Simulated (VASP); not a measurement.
The system is Ga.

```
Ga
1.0
     1.55500    1.55500    1.55500
    -1.55500    1.55500    1.55500
    -1.55500   -1.55500    1.55500
Ga
1
Direct
  0.00000 0.00000 0.00000
```

This isn't the form of Ga at room conditions, which is orthorhombic.

* Program: VASP 6.6.1
* Task: relaxation of cell and atoms
* Functional: PBEsol
* Potentials or basis: VASP PAW PBE potentials, release 64 (Ga_d)
* Cutoff: 500 eV
* k mesh: 10 × 10 × 10
* Occupations: fermi-dirac, width 0.05 eV
* Spin: no spin polarisation

At the start: pressure 16.2 GPa; volume 15.04 Å³/atom.

**Question.** How do energy, volume and symmetry change on relaxing?

**Answer.** Over 3 steps the energy falls by 119.2 meV/atom and the volume is 17.78 Å³/atom (+18.2 %); space group Im-3m (No. 229, to 0.1 Å) before and after.

The path:
| step | energy change (eV) | largest force (eV/Å) | pressure (GPa) | volume (Å³) |
| --- | --- | --- | --- | --- |
| 1 | 0.0000 | 0.0000 | 16.16 | 15.04 |
| 2 | -0.1129 | 0.0000 | -2.48 | 18.59 |
| 3 | -0.1192 | 0.0000 | 0.12 | 17.78 |

Final structure:
```xyz
1
Lattice="1.6442 1.6442 1.6442 -1.6442 1.6442 1.6442 -1.6442 -1.6442 1.6442" Properties=species:S:1:pos:R:3 pbc="T T T"
Ga    0.0000    0.0000    0.0000
```

Caveat: the volume moved by over 15 % at a fixed basis, so the end points are rough; the PAW data sets were made with another functional, which shifts forces and pressure a little.

Cost: the PBEsol cell relaxation behind this took 18 s (wall time) on one MPI rank of Intel Xeon 8481C. Command: `mpirun -np 1 vasp_std > vasp.out`. The host was shared with other jobs.
